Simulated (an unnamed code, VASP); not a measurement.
# One calculation of MoSeS, two programs

Contents of INCAR:

```
PREC     = Accurate       # precision mode
ENCUT    = 400            # plane-wave cutoff, eV
EDIFF    = 1E-6           # SCF threshold, eV
ISMEAR   = 0              # smearing method
SIGMA    = 0.04           # smearing width, eV
LREAL    = F              # projectors in reciprocal space
LASPH    = T              # aspherical terms in the spheres
NELM     = 120            # most SCF steps
ALGO     = Normal         # electronic algorithm
ISIF     = 2              # what is computed and relaxed
LWAVE    = F              # write WAVECAR
LCHARG   = F              # write CHGCAR
LDIPOL   = T            
IDIPOL   = 3            
DIPOL    = 0.5 0.5 0.624
NBANDS   = 20             # bands
GGA_COMPAT= F            
NELMDL   = -8
```

KPOINTS

```
regular mesh
0
Gamma
  12 12 1
```

File POSCAR:

```
MoSeS
1.0
    3.1535652176      0.0000000000      0.0000000000
   -1.5767826088      2.7310675909      0.0000000000
    0.0000000000      0.0000000000     24.3400000000
S Mo Se
1 1 1
Direct
    0.3333333333      0.6666666667      0.5583856744
    0.6666666667      0.3333333333      0.6212891456
    0.3333333333      0.6666666667      0.6911450206
```

Input for the unnamed code:

```yaml
crystal:
  lattice:
    - [3.1535652176, 0.0, 0.0]
    - [-1.5767826088, 2.7310675909, 0.0]
    - [0.0, 0.0, 24.34]
  atoms:
    - { symbol: S, position: [0.3333333333, 0.6666666667, 0.5583856744] }
    - { symbol: Mo, position: [0.6666666667, 0.3333333333, 0.6212891456] }
    - { symbol: Se, position: [0.3333333333, 0.6666666667, 0.6911450206] }
basis:
  ecutwfc: 420
kpoints:
  mp_grid: { grid: [12, 12, 1] }
hamiltonian:
  xc: lda
  pseudopotentials: { kind: paw, paw: { folder: soft_1 } }
scf:
  occupations: { method: gaussian, width: 0.04 }
  n_extra_bands: 7
  max_iter: 160
output:
  forces: true
  eigenvalues: true
  write_density: true
  write_potential: true
  elf: true
  volumetric_format: npy
efield:
  axis: 3
  dipole_correction: true
```

Alike in both runs: task single point; functional LDA; k mesh 12 × 12 × 1; occupations gaussian, width 0.04 eV; no spin polarisation.

```csv
,VASP,unnamed code
version,VASP 6.6.1,unnamed code
potentials or method,"VASP PAW LDA potentials, release 64 (S, Mo_sv, Se), cutoff 400 eV","scalar-relativistic, plane waves, PAW"
valence electrons in the cell,26,36
```

```csv
,VASP,unnamed code,unnamed code less VASP
gap on the k mesh at the Fermi level (eV),1.71,1.71,-0.005
least direct gap on the mesh (eV),1.87,1.86,-0.004
rms of the force components (eV/Å),0.046,0.020,-0.0262
```

The unnamed code warns that its potentials were made for another functional, while VASP's fit it. LDA's correlation is that of Perdew and Zunger in VASP and of Perdew and Wang (1992) in the unnamed code. Atom by atom the forces differ by 0.035 eV/Å (rms over components). VASP's potentials hold 26 valence electrons a cell and the unnamed code's 36, so a difference there can come from the potentials and not from the codes. The unnamed code's warnings: xc potential rough in thin density.

Cost of the runs:

- unnamed code: 8.7 s of wall time on 2 threads of an Intel Xeon Platinum 8175M (Skylake/Cascade Lake), started by `dft run input.yaml --threads 2 --pin off --max-ram 5120MiB --backend cpu --events-out ev --progress --plain --runs-dir out`.

Each run was timed once on a shared host, so it is rough. A run may also have computed things that aren't shown. The unnamed code was a development build.
